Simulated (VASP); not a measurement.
The system is Co.

```
Co
1.0
     2.50710    0.00000    0.00000
    -1.25355    2.17121    0.00000
     0.00000    0.00000    4.06860
Co
2
Direct
  0.33333 0.66667 0.25000
  0.66667 0.33333 0.75000
```

Base run:

- Program: VASP 6.6.1
- Functional: r2SCAN
- Potentials or basis: VASP PAW PBE potentials, release 64 (Co)
- Cutoff: 520 eV
- k mesh: 13 × 13 × 7
- Occupations: fermi-dirac, width 0.1 eV
- Spin: collinear spin, ferromagnetic start
- Starting moments: [2.72, 2.72] μB
- Fixed moment: 5.44 μB

Its results: pressure 18.9 GPa; site moments Co +2.68 μB.

Task: The run is repeated on the same cell with these changes: fixed moment from 5.44 μB to 1.55 μB; moments at the start from [2.72, 2.72] to [0.78, 0.78]. What comes out?

Result: Pressure -20.1 GPa; site moments Co +0.82 μB.

Caveats: the PAW data sets were made with another functional, which shifts forces and pressure a little; the total moment is fixed, so each spin has its own Fermi level and the state may be an excited one; the stress differs along the axes, from 14 to 29 GPa (at least some runs); the cell stands under tension (at least some runs).

Of two timed runs behind this (r2SCAN single point; inputs of 2 atoms), the shorter took 3 min of wall time and the longer 3.3 min, on one MPI rank of AMD EPYC 7R13 (Zen 3) or Intel Xeon Platinum 8488C (Sapphire Rapids). Launch command: `mpirun -np 1 vasp_std > vasp.out`. The hosts were shared, so the times are rough.
